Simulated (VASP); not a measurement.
Wanted: the native input for a VASP 6.6.1 run.

```yaml
Task: single point
Functional: PBE
Potentials_or_basis: VASP PAW PBE potentials, release 64 (Si, As)
Cutoff: 500 eV
k_mesh: 4 × 4 × 4
Occupations: gaussian, width 0.1 eV
Spin: no spin polarisation
Dipole_correction: no
Further_INCAR_settings: ALGO = Normal; EDIFF = 1e-06; NBANDS = 24
```

The structure of SiAs5 lies in POSCAR:

```
SiAs5
1.0
    0.0000000000      4.0237038400      4.0237038400
    4.0237038400      0.0000000000      4.0237038400
    4.0237038400      4.0237038400      0.0000000000
Si As
1 5
Direct
    0.0000000000      0.0000000000      0.0000000000
    0.3750000000      0.3750000000      0.8750000000
    0.3750000000      0.8750000000      0.3750000000
    0.8750000000      0.3750000000      0.3750000000
    0.3750000000      0.3750000000      0.3750000000
    0.7500000000      0.7500000000      0.7500000000
```

The cell was generated, and may not be a known phase.

The input as run:

INCAR

```
PREC = Accurate
ENCUT = 500
EDIFF = 1E-6
ISMEAR = 0
SIGMA = 0.1
LREAL = F
LASPH = T
NELM = 120
ALGO = Normal
ISIF = 2
LWAVE = F
LCHARG = T
GGA = PE
LELF = T
LVHAR = T
NBANDS = 24
GGA_COMPAT = F
```

KPOINTS

```
Automatic mesh
0
Gamma
  4 4 4
```

Potentials or basis: VASP PAW PBE potentials, release 64 (Si, As).

Command:

```sh
$ cat potpaw_PBE.64/Si/POTCAR potpaw_PBE.64/As/POTCAR > POTCAR
$ mpirun -np 1 vasp_std > vasp.out
```

Results of the run:

* Pressure: -5.8 GPa
* Band gap on the k mesh: zero (an odd number of electrons rules out a gap without spin polarisation)

Caveat: the cell stands under tension; an odd number of electrons without spin polarisation forces a metal; a magnetic or distorted state may lie lower.

Run time: 38 s on 1 thread of Intel Xeon 8481C, with other jobs on the host, peak memory 0.25 GiB.
